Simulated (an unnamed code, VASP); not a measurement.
Two plane-wave programs on Sr2Os

```
Sr Os
1.0
     0.00000    3.62013    3.62013
     3.62013    0.00000    3.62013
     3.62013    3.62013    0.00000
Sr Os
2 1
Direct
  0.75000 0.75000 0.75000
  0.25000 0.25000 0.25000
  0.00000 0.00000 0.00000
```

Change from the starting cell: species swapped into the Ca2Sn type (Fm-3m, No. 225).

Alike in both runs: functional PBE; k mesh 12 × 12 × 12; occupations gaussian, width 0.1 eV; no spin polarisation.

The unnamed code relaxed the structure, and its values are those at the end. VASP's run is a single point on that final structure, the one shown.

|  | VASP | unnamed code |
| --- | --- | --- |
| version | VASP 6.6.1 | unnamed code |
| potentials or method | VASP PAW PBE potentials, release 64 (Sr_sv, Os) | scalar-relativistic, plane waves, PAW |
| plane-wave cutoff (eV) | 520 | 420 |
| valence electrons in the cell | 28 | 36 |

|  | VASP | unnamed code | unnamed code less VASP |
| --- | --- | --- | --- |
| gap on the k mesh at the Fermi level (eV) | none | none | - |
| pressure (GPa) | 0.2 | 0.0 | -0.22 |

A gap of «none» marks a metal or a gap that the smearing closes. The functional is the same, so the differences come from potentials, cutoffs and numerics. VASP's potentials hold 28 valence electrons a cell and the unnamed code's 36, so a difference there can come from the potentials and not from the codes.

Spin-orbit coupling is off throughout.

Run times:

|  | unnamed code | VASP |
| --- | --- | --- |
| wall time | 43 s | not given |
| run on | 1 thread | 1 core |
| processor | Arm Neoverse V1 | Intel Xeon 6975P-C (Granite Rapids) |
| launch command | `dft run input.yaml --threads 1 --pin off --max-ram 2048MiB --backend cpu --events-out ev --progress --plain --runs-dir out` | `mpirun -np 1 vasp_std > vasp.out` |

Each time is that of a single run on a shared host, so it is rough. The unnamed code's time covers its whole relaxation, of 4 steps. The unnamed code was a development build.
